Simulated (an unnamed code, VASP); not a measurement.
## One calculation of W, two programs

```xyz
1
Lattice="0.0000 2.0757 2.0757 2.0300 0.0457 2.0300 2.0300 2.0300 0.0457" Properties=species:S:1:pos:R:3 pbc="T T T"
W     0.0000    0.0000    0.0000
```

Change from the starting cell: strain +0.0450 x Voigt [0, 0, 0, 1, 0, 0], atoms carried along.

Alike in both runs: task single point; functional r2SCAN; k mesh 20 × 20 × 20; occupations gaussian, width 0.15 eV; no spin polarisation.

|  | VASP | unnamed code |
| --- | --- | --- |
| version | VASP 6.6.1 | unnamed code |
| potentials or method | VASP PAW PBE potentials, release 64 (W_sv) | scalar-relativistic, plane waves, PAW |
| plane-wave cutoff (eV) | 520 | 500 |
| valence electrons in the cell | 14 | 14 |

```csv
,VASP,unnamed code,unnamed code less VASP
gap on the k mesh at the Fermi level (eV),none,none,-
pressure (GPa),-7.4,-8.4,-0.98
"traceless stress, the component that is largest in VASP (GPa)",6.12,6.04,-0.081
```

VASP's potentials were made for PBE, not for r2SCAN. A gap of «none» marks a metal or a gap that the smearing closes. With one functional, cell and mesh, what is left measures potentials, basis and numerics.

Spin-orbit coupling is off throughout.

Run times:

|  | VASP | unnamed code |
| --- | --- | --- |
| wall time | not given | 13 s |
| run on | 1 core | 1 thread |
| processor | Intel Xeon Platinum 8259CL (Skylake/Cascade Lake) | Intel Xeon 6975P-C (Granite Rapids) |
| launch command | `mpirun -np 1 vasp_std > vasp.out` | `dft run input.yaml --threads 1 --pin off --max-ram 2560MiB --backend cpu --events-out ev --progress --plain --runs-dir out` |

Each time is that of a single run on a host shared with other jobs, which can slow it. A time includes anything else that the run computed. The unnamed code was a development build.
